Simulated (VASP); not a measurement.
TiTe2, 3 atoms in the cell. The cell holds a slab with vacuum, 3 atoms: a = 3.761 Å, b = 3.761 Å, c = 31.574 Å, α = 90.00°, β = 90.00°, γ = 120.00°. 

| Property | Result |
| --- | --- |
| Program | VASP 6.6.1 |
| Task | relaxation of cell and atoms |
| Functional | LDA |
| Potentials or basis | VASP PAW LDA potentials, release 64 (Ti_sv, Te) |
| Cutoff | 600 eV |
| k mesh | 12 × 12 × 1 |
| Occupations | fermi-dirac, width 0.02 eV |
| Spin | no spin polarisation |
| Dipole correction | yes |
| Further INCAR settings | ALGO = Normal; EDIFF = 1e-07; IBRION = 2; EDIFFG = -0.005; NSW = 80; ISIF = 3 |

Potentials or basis: VASP PAW LDA potentials, release 64 (Ti_sv, Te).

Command:

```bash
$ cat potpaw_LDA.64/Ti_sv/POTCAR potpaw_LDA.64/Te/POTCAR > POTCAR
$ mpirun -np 1 vasp_std > vasp.out
```

Hardware: 1 thread of Intel Xeon 8259CL (shared host).

Question: Estimate the wall time of this run.

Answer: Wall time 50 min on 1 thread of Intel Xeon 8259CL, with other jobs on the host, peak memory 0.52 GiB. Counts: scf iterations 158, k points 19, ion steps 9.
